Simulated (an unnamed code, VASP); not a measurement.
**BC2 in VASP and in the unnamed code**

INCAR

```
PREC     = Accurate       # precision mode
ENCUT    = 1300           # plane-wave cutoff, eV
EDIFF    = 1E-7           # SCF threshold, eV
ISMEAR   = 0              # smearing method
SIGMA    = 0.1            # smearing width, eV
LREAL    = F              # projectors in reciprocal space
LASPH    = T              # aspherical terms in the spheres
NELM     = 120            # most SCF steps
ALGO     = Normal         # electronic algorithm
ISIF     = 3              # what is computed and relaxed
LWAVE    = F              # write WAVECAR
LCHARG   = F              # write CHGCAR
GGA      = PE             # functional
IBRION   = 2              # ionic algorithm
NSW      = 90             # ionic steps
EDIFFG   = -0.04          # ionic threshold
GGA_COMPAT= F            
NELMIN   = 4
```

File KPOINTS:

```
Automatic mesh
0
Gamma
  6 6 6
```

POSCAR

```
BC2
1.0
    2.9977642700      0.0000000000      0.0000000000
    0.0000000000      2.9977642700      0.0000000000
    0.0000000000      0.0000000000      3.2680188000
B C
2 4
Direct
    0.5000000000      0.5000000000      0.7500000000
    0.5000000000      0.5000000000      0.2500000000
    0.5000000000      0.0000000000      0.7072967400
    0.0000000000      0.5000000000      0.7927032600
    0.0000000000      0.5000000000      0.2072967400
    0.5000000000      0.0000000000      0.2927032600
```

Input for the unnamed code:

```yaml
crystal:
  lattice:
    - [2.99776427, 0.0, 0.0]
    - [0.0, 2.99776427, 0.0]
    - [0.0, 0.0, 3.2680188]
  atoms:
    - { symbol: B, position: [0.5, 0.5, 0.75] }
    - { symbol: B, position: [0.5, 0.5, 0.25] }
    - { symbol: C, position: [0.5, 0.0, 0.70729674] }
    - { symbol: C, position: [0.0, 0.5, 0.79270326] }
    - { symbol: C, position: [0.0, 0.5, 0.20729674] }
    - { symbol: C, position: [0.5, 0.0, 0.29270326] }
basis:
  ecutwfc: 420
kpoints:
  mp_grid: { grid: [6, 6, 6] }
hamiltonian:
  xc: pbe
scf:
  occupations: { method: gaussian, width: 0.1 }
  lower_state_search: "off"
output:
  forces: true
  stress: true
  eigenvalues: true
relax:
  adjacent_minimum: "off"
  f_tol: 0.04
  max_steps: 70
  cell: { stress_tol: 0.4 }
```

Alike in both runs: task relaxation of cell and atoms; functional PBE; k mesh 6 × 6 × 6; occupations gaussian, width 0.1 eV; no spin polarisation.

|  | VASP | unnamed code |
| --- | --- | --- |
| version | VASP 6.6.1 | unnamed code |
| potentials or method | VASP PAW PBE potentials, release 64 (B_h, C_h) | scalar-relativistic, plane waves, PAW |
| plane-wave cutoff (eV) | 1300 | 420 |
| valence electrons in the cell | 22 | 22 |

|  | VASP | unnamed code | unnamed code less VASP |
| --- | --- | --- | --- |
| gap on the k mesh at the Fermi level, each at its own relaxed structure (eV) | none | none | - |
| relaxed volume (Å³/atom) | 7.62 | 7.76 | +0.139 |
| relaxed length of the cell vector where the two differ most in proportion (Å) | 6.282 | 6.482 | +0.2002 |

A gap of «none» marks a metal or a gap that the smearing closes.

Noted on VASP's run: the volume moved by over 15 %.

Cost of the runs:

|  | VASP | unnamed code |
| --- | --- | --- |
| wall time | not given | 49 s |
| run on | 1 core | 1 thread |
| processor | Intel Xeon Platinum 8259CL (Skylake/Cascade Lake) | Intel Xeon Platinum 8375C (Ice Lake) |
| launch command | `mpirun -np 1 vasp_std > vasp.out` | `dft run input.yaml --threads 1 --pin off --max-ram 2048MiB --backend cpu --events-out ev --progress --plain --runs-dir out` |

Each time is that of a single run on a host shared with other jobs, which can slow it. The unnamed code's time covers its whole relaxation, of 31 steps. The unnamed code was a development build.
